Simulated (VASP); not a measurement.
# Ti4Ge3 (I-43d) in VASP: notebook

The runs below take Ti4Ge3 through single point, with PBE.

Everything below comes from runs of VASP 6.6.1. Logs are shortened: lines on timing, memory, paths and dates and some standing lists are left out, and cuts for length are marked.

## (1) The cell of the first run

It takes space group I-43d (No. 220, cubic). Conventional cell: a = 7.728 Å, b = 7.728 Å, c = 7.728 Å, α = 90.00°, β = 90.00°, γ = 90.00°. Within 3.4 Å of Ti (site symmetry 3) lie 6 Ge at 2.59 to 2.77 Å and 5 Ti at 2.96 to 3.35 Å. Ge (site symmetry -4) has 8 Ti at 2.59 to 2.77 Å within 3.4 Å.

## (2) Single point, PBE

INCAR reads:

```
SYSTEM = Ti4Ge3
PREC = Accurate
ENCUT = 500
EDIFF = 1E-6
ISMEAR = 0
SIGMA = 0.1
LREAL = .FALSE.
LASPH = .TRUE.
NELM = 120
ALGO = Normal
ISIF = 2
LWAVE = .FALSE.
LCHARG = .FALSE.
GGA = PE
NBANDS = 103
GGA_COMPAT = .FALSE.
```

KPOINTS reads:

```
regular mesh
0
G
  6 6 6
  0 0 0
```

POSCAR reads:

```
Ti4Ge3
1.0
   -3.8639747689      3.8639747689      3.8639747689
    3.8639747689     -3.8639747689      3.8639747689
    3.8639747689      3.8639747689     -3.8639747689
Ti Ge
8 6
Direct
    0.5000000000      0.0000000000      0.8544333102
    0.0000000000      0.8544333102      0.5000000000
    0.8544333102      0.5000000000      0.0000000000
    0.3544333102      0.5000000000      0.0000000000
    0.1455666898      0.1455666898      0.1455666898
    0.0000000000      0.3544333102      0.5000000000
    0.5000000000      0.0000000000      0.3544333102
    0.6455666898      0.6455666898      0.6455666898
    0.6250000000      0.3750000000      0.2500000000
    0.3750000000      0.2500000000      0.6250000000
    0.1250000000      0.7500000000      0.8750000000
    0.7500000000      0.8750000000      0.1250000000
    0.8750000000      0.1250000000      0.7500000000
    0.2500000000      0.6250000000      0.3750000000
```

Potentials or basis: VASP PAW PBE potentials, release 64 (Ti_sv, Ge_d).

Run with:

```console
$ cat potpaw_PBE.64/Ti_sv/POTCAR potpaw_PBE.64/Ge_d/POTCAR > POTCAR
$ mpirun -np 1 vasp_std > vasp.out
```

OUTCAR:

```text
SYSTEM = Ti4Ge3
   PREC = Accurate
   ENCUT = 500
   EDIFF = 1E-6
   ISMEAR = 0
   LREAL = .FALSE.
   LASPH = .TRUE.
   NELM = 120
   ISIF = 2
   GGA = PE

 ion  position               nearest neighbor table
   1  0.500  0.000  0.854-  12 2.59  11 2.59   9 2.59  10 2.77  13 2.77  14 2.77
   2  0.000  0.854  0.500-  12 2.59  10 2.59  13 2.59   9 2.77  11 2.77  14 2.77
   3  0.854  0.500  0.000-  13 2.59  14 2.59  11 2.59  12 2.77  10 2.77   9 2.77
   4  0.354  0.500  0.000-  10 2.59   9 2.59  12 2.59  11 2.77  13 2.77  14 2.77
   5  0.146  0.146  0.146-  11 2.59  13 2.59  12 2.59  10 2.77   9 2.77  14 2.77
   6  0.000  0.354  0.500-   9 2.59  11 2.59  14 2.59  12 2.77  13 2.77  10 2.77
   7  0.500  0.000  0.354-  10 2.59  13 2.59  14 2.59  12 2.77   9 2.77  11 2.77
   8  0.646  0.646  0.646-   9 2.59  14 2.59  10 2.59  12 2.77  13 2.77  11 2.77
   9  0.625  0.375  0.250-   6 2.59   4 2.59   1 2.59   8 2.59   5 2.77   3 2.77   7 2.77   2 2.77
[... 7 lines left out ...]
  13  0.875  0.125  0.750-   3 2.59   2 2.59   5 2.59   7 2.59   1 2.77   6 2.77   4 2.77   8 2.77

  14  0.250  0.625  0.375-   3 2.59   7 2.59   8 2.59   6 2.59   5 2.77   2 2.77   1 2.77   4 2.77

  LATTYP: Found a body centered cubic cell.
 ALAT       =     7.7279495378

  Lattice vectors:

 A1 = (  -3.8639747689,   3.8639747689,   3.8639747689)
 A2 = (   3.8639747689,  -3.8639747689,   3.8639747689)
 A3 = (   3.8639747689,   3.8639747689,  -3.8639747689)

Analysis of symmetry for initial positions (statically):
=====================================================================
 Subroutine PRICEL returns:
 Original cell was already a primitive cell.

 Routine SETGRP: Setting up the symmetry group for a
 body centered cubic supercell.

 Subroutine GETGRP returns: Found 24 space group operations
 (whereof  3 operations were pure point group operations)
 out of a pool of 48 trial point group operations.

The static configuration has the point symmetry C_3 .
 The point group associated with its full space group is T_d .

Analysis of symmetry for dynamics (positions and initial velocities):
=====================================================================
 Subroutine PRICEL returns:
 Original cell was already a primitive cell.

 Routine SETGRP: Setting up the symmetry group for a
 body centered cubic supercell.

 Subroutine GETGRP returns: Found 24 space group operations
 (whereof  3 operations were pure point group operations)
 out of a pool of 48 trial point group operations.

[... 132 lines left out ...]
   EFERMI_NEDOS =   21; number of points for ismear=-14 and -15
   IALGO  =     38    algorithm
   IMIX   =      4    mixing-type and parameters
     AMIX     =   0.40;   BMIX     =  1.00
     AMIX_MAG =   1.60;   BMIX_MAG =  1.00
  volume/ion in A,a.u.               =      16.48       111.23
  Fermi-wavevector in a.u.,A,eV,Ry     =   1.506994  2.847805 30.899232  2.271029
  Thomas-Fermi vector in A             =   2.617638
   LORBIT       =      0    0 simple, 1 ext, 2 COOP (PROOUT), +10 PAW based schemes
   GGA     = PE    functional components
   LHFCALC =     F    Hartree Fock is set to
   AEXX    =    0.0000 exact exchange contribution
   IVDW    =     0    specifies the selected vdW correction
   LEPSILON=     F    determine dielectric tensor
   LRPA    =     F    only Hartree local field effects (RPA)
 non-spin polarized calculation
 Gauss-broadening in eV      SIGMA  =   0.10
  energy-cutoff  :      500.00
  volume of cell :      230.76
 maximum number of plane-waves:      5904
 NGX is ok and might be reduce to    50

 number of electron     179.9999970 magnetization

 Free energy of the ion-electron system (eV)
  ---------------------------------------------------
  ext. energy  EPLUGINS =         0.00000000
  ---------------------------------------------------
  free energy    TOTEN  =       -98.50086926 eV

  energy without entropy =      -98.43921130  energy(sigma->0) =      -98.47004028

 E-fermi :   8.3459     XC(G=0): -11.8070

 val. band max:        8.2957749636   @ k =   0.3333   0.1667   0.1667
 cond. band min:       8.3469380472   @ k =   0.3333   0.0000   0.0000
 fundamental gap:      0.0511630836
 Fermi energy:         8.3459283674

 k-point     1 :       0.0000    0.0000    0.0000
  band No.  band energies     occupation
      1     -48.5398      2.00000
      2     -48.5266      2.00000
      3     -48.5027      2.00000
      4     -48.5027      2.00000
      5     -48.5027      2.00000
      6     -48.4971      2.00000
[... 1669 lines left out ...]
    101      10.1494      0.00000
    102      10.1495      0.00000
 [bands above 102 left out]

------------------------ aborting loop because EDIFF is reached ----------------------------------------

  FORCE on cell =-STRESS in cart. coord.  units (eV):
  Direction    XX          YY          ZZ          XY          YZ          ZX
  --------------------------------------------------------------------------------------
  -------------------------------------------------------------------------------------
  Total        0.0133917      0.0133917      0.0133917     -0.0000000     -0.0000000      0.0000000
  in kB        0.0929787      0.0929787      0.0929787     -0.0000000     -0.0000000      0.0000000
  external PRESSURE =       0.0929787 kB  Pullay stress =       0.0000000 kB

 VOLUME and BASIS-vectors are now :
 -----------------------------------------------------------------------------
  energy-cutoff  :      500.00
  volume of cell :      230.76
      direct lattice vectors                 reciprocal lattice vectors
    -3.863974769  3.863974769  3.863974769     0.000000000  0.129400431  0.129400431
     3.863974769 -3.863974769  3.863974769     0.129400431  0.000000000  0.129400431
     3.863974769  3.863974769 -3.863974769     0.129400431  0.129400431  0.000000000

 POSITION                                       TOTAL-FORCE (eV/Angst)
 -----------------------------------------------------------------------------------
      1.36952      5.23350     -1.36952        -0.002548     -0.002548      0.002548
      5.23350     -1.36952      1.36952        -0.002548      0.002548     -0.002548
     -1.36952      1.36952      5.23350         0.002548     -0.002548     -0.002548
      0.56247     -0.56247      3.30151         0.002548     -0.002548     -0.002548
      0.56247      0.56247      0.56247         0.002548      0.002548      0.002548
      3.30151      0.56247     -0.56247        -0.002548      0.002548     -0.002548
     -0.56247      3.30151      0.56247        -0.002548     -0.002548      0.002548
      2.49445      2.49445      2.49445         0.002548      0.002548      0.002548
      0.00000      1.93199      2.89798        -0.000000      0.000000      0.000000
      1.93199      2.89798      0.00000        -0.000000      0.000000     -0.000000
      5.79596      0.96599      0.00000        -0.000000      0.000000     -0.000000
      0.96599     -0.00000      5.79596        -0.000000      0.000000      0.000000
      0.00000      5.79596      0.96599        -0.000000      0.000000     -0.000000
      2.89798      0.00000      1.93199        -0.000000      0.000000     -0.000000
 -----------------------------------------------------------------------------------
    total drift:                               -0.000003     -0.000003     -0.000003

  FREE ENERGIE OF THE ION-ELECTRON SYSTEM (eV)
  ---------------------------------------------------
  free  energy   TOTEN  =       -98.5008692617 eV

  energy  without entropy=      -98.4392112978  energy(sigma->0) =      -98.47004028
```

OSZICAR:

```text
N       E                     dE             d eps       ncg     rms          rms(c)
DAV:   1     0.299532062126E+04    0.29953E+04   -0.76001E+04  3857   0.392E+03
DAV:   2     0.607304976718E+03   -0.23880E+04   -0.23354E+04  3296   0.121E+03
DAV:   3     0.252103308142E+02   -0.58209E+03   -0.56471E+03  3360   0.351E+02
DAV:   4    -0.100317378123E+03   -0.12553E+03   -0.12285E+03  4605   0.129E+02
DAV:   5    -0.113160702363E+03   -0.12843E+02   -0.12745E+02  4688   0.399E+01    0.305E+01
DAV:   6    -0.985773912454E+02    0.14583E+02   -0.12480E+02  4230   0.435E+01    0.698E+00
DAV:   7    -0.984856679180E+02    0.91723E-01   -0.12000E+01  4432   0.161E+01    0.510E+00
DAV:   8    -0.984803999971E+02    0.52679E-02   -0.57551E-01  4450   0.355E+00    0.203E+00
DAV:   9    -0.984972973817E+02   -0.16897E-01   -0.12231E-01  4960   0.139E+00    0.537E-01
DAV:  10    -0.985008505716E+02   -0.35532E-02   -0.95341E-03  4794   0.462E-01    0.112E-01
DAV:  11    -0.985008795503E+02   -0.28979E-04   -0.95976E-04  4872   0.113E-01    0.416E-02
DAV:  12    -0.985008693995E+02    0.10151E-04   -0.98144E-05  4377   0.530E-02    0.137E-02
DAV:  13    -0.985008678355E+02    0.15640E-05   -0.29784E-05  4008   0.253E-02    0.355E-03
DAV:  14    -0.985008692979E+02   -0.14624E-05   -0.48762E-06  2968   0.995E-03    0.167E-03
DAV:  15    -0.985008692617E+02    0.36238E-07   -0.30394E-07  2232   0.343E-03
   1 F= -.98500869E+02 E0= -.98470040E+02  d E =-.616580E-01
```

Wall time 9.9 min (1 thread of Oxide Virtual Turin-like, shared host); peak memory 0.46 GiB.

Results:

* Free energy: -98.5009 eV
* Pressure: 0.0 GPa
* Largest force: 0.004 eV/Å
* Band gap on the k mesh: zero (bands 90 and 91 overlap by 0.78 eV)

Forces on the atoms (eV/Å):
```
Ti  -0.003 -0.003  0.003
Ti  -0.003  0.003 -0.003
Ti   0.003 -0.003 -0.003
Ti   0.003 -0.003 -0.003
Ti   0.003  0.003  0.003
Ti  -0.003  0.003 -0.003
Ti  -0.003 -0.003  0.003
Ti   0.003  0.003  0.003
Ge   0.000  0.000  0.000
Ge   0.000  0.000  0.000
Ge   0.000  0.000  0.000
Ge   0.000  0.000  0.000
Ge   0.000  0.000  0.000
Ge   0.000  0.000  0.000
```

Levels at points of the mesh, in eV from the Fermi level:
```csv
k point,band 87,band 88,band 89,band 90,band 91,band 92,band 93,band 94
"(0.00, 0.00, 0.00)",-0.53,-0.53,0.04,0.31,0.31,0.76,0.76,0.76
"(0.50, 0.00, 0.00)",-0.38,-0.38,-0.08,-0.08,0.03,0.03,0.80,0.80
"(0.50, 0.50, 0.50)",-0.47,-0.47,-0.47,-0.47,-0.47,-0.47,1.25,1.25
```

## (3) Single point, PBE (16.98 Å³/atom)

This run uses another cell than the first one, of 16.98 Å³/atom.

INCAR is that of step 2.

KPOINTS reads:

```
Automatic mesh
0
G
  6 6 6
  0 0 0
```

POSCAR, as its differences from that of step 2:

```diff
@@ -2,5 +2,5 @@
 1.0
-   -3.8639747689      3.8639747689      3.8639747689
-    3.8639747689     -3.8639747689      3.8639747689
-    3.8639747689      3.8639747689     -3.8639747689
+   -3.9022344330      3.9022344330      3.9022344330
+    3.9022344330     -3.9022344330      3.9022344330
+    3.9022344330      3.9022344330     -3.9022344330
 Ti Ge
```

Potentials or basis: VASP PAW PBE potentials, release 64 (Ti_sv, Ge_d).

Run with:

```console
$ cat potpaw_PBE.64/Ti_sv/POTCAR potpaw_PBE.64/Ge_d/POTCAR > POTCAR
$ mpirun -np 1 vasp_std > vasp.out
```

It took 11 min on 1 thread of Oxide Virtual Turin-like, shared host; peak memory 0.45 GiB.

It converged, with:

```yaml
Free_energy: -98.4288 eV
Pressure: -3.5 GPa
Largest_force: 0.004 eV/Å
Band_gap_on_the_k_mesh: zero (bands 90 and 91 overlap by 0.75 eV)
```

Forces on the atoms (eV/Å):
```
Ti   0.003  0.003 -0.003
Ti   0.003 -0.003  0.003
Ti  -0.003  0.003  0.003
Ti  -0.003  0.003  0.003
Ti  -0.003 -0.003 -0.003
Ti   0.003 -0.003  0.003
Ti   0.003  0.003 -0.003
Ti  -0.003 -0.003 -0.003
Ge   0.000  0.000  0.000
Ge   0.000  0.000  0.000
Ge   0.000  0.000  0.000
Ge   0.000  0.000  0.000
Ge   0.000  0.000  0.000
Ge   0.000  0.000  0.000
```

Levels at points of the mesh, in eV from the Fermi level:
| k point | band 88 | band 89 | band 90 | band 91 | band 92 | band 93 |
| --- | --- | --- | --- | --- | --- | --- |
| (0.00, 0.00, 0.00) | -0.51 | 0.05 | 0.30 | 0.30 | 0.73 | 0.73 |
| (0.50, 0.00, 0.00) | -0.37 | -0.08 | -0.08 | 0.03 | 0.03 | 0.76 |
| (0.50, 0.50, 0.50) | -0.45 | -0.45 | -0.45 | -0.45 | -0.45 | 1.20 |

Caveat: the cell stands under tension.

The gap in the log of VASP goes by the Fermi energy; the results here count the filled bands.